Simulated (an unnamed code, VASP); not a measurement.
Two plane-wave programs on SiC

```
Si C
1.0
    -3.07520    0.00000    0.00000
    -1.53760   -2.66320    0.00000
    -4.22855   -2.44135   10.09633
Si C
4 4
Cartesian
  -1.5376 -0.8877 9.1478
  -1.5376 -0.8877 4.0996
  -3.0752 -1.7755 1.5755
  -3.0752 -1.7755 6.6237
  -1.5376 -0.8877 0.9485
  -1.5376 -0.8877 5.9967
  -3.0752 -1.7755 3.4726
  -3.0752 -1.7755 8.5208
```

Alike in both runs: task single point; functional r2SCAN; k mesh 8 × 8 × 3; occupations gaussian, width 0.05 eV; no spin polarisation.

|  | VASP | unnamed code |
| --- | --- | --- |
| version | VASP 6.6.1 | unnamed code |
| potentials or method | VASP PAW PBE potentials, release 64 (Si, C) | scalar-relativistic, plane waves, PAW |
| plane-wave cutoff (eV) | 520 | 500 |
| valence electrons in the cell | 32 | 32 |

|  | VASP | unnamed code | unnamed code less VASP |
| --- | --- | --- | --- |
| gap on the k mesh at the Fermi level (eV) | 2.66 | 2.65 | -0.006 |
| least direct gap on the mesh (eV) | 4.28 | 4.27 | -0.008 |
| pressure (GPa) | -0.5 | -0.4 | +0.17 |
| traceless stress, the component that is largest in VASP (GPa) | -5.18 | -5.15 | +0.030 |
| rms of the force components (eV/Å) | 0.359 | 0.358 | -0.0009 |

VASP's potentials were made for PBE, not for r2SCAN. Atom by atom the forces differ by 0.002 eV/Å (rms over components).

Run times:

|  | VASP | unnamed code |
| --- | --- | --- |
| wall time | not given | 11 s |
| run on | 1 core | 2 threads |
| processor | Intel Xeon Platinum 8488C (Sapphire Rapids) | Arm Neoverse V2 |
| launch command | `mpirun -np 1 vasp_std > vasp.out` | `dft run input.yaml --threads 2 --pin off --max-ram 5120MiB --backend cpu --events-out ev --progress --plain --runs-dir out` |

Each time is that of a single run on a shared host, so it is rough. A run may also have computed things that aren't shown. The unnamed code was a development build. These times show the scale of the cost.
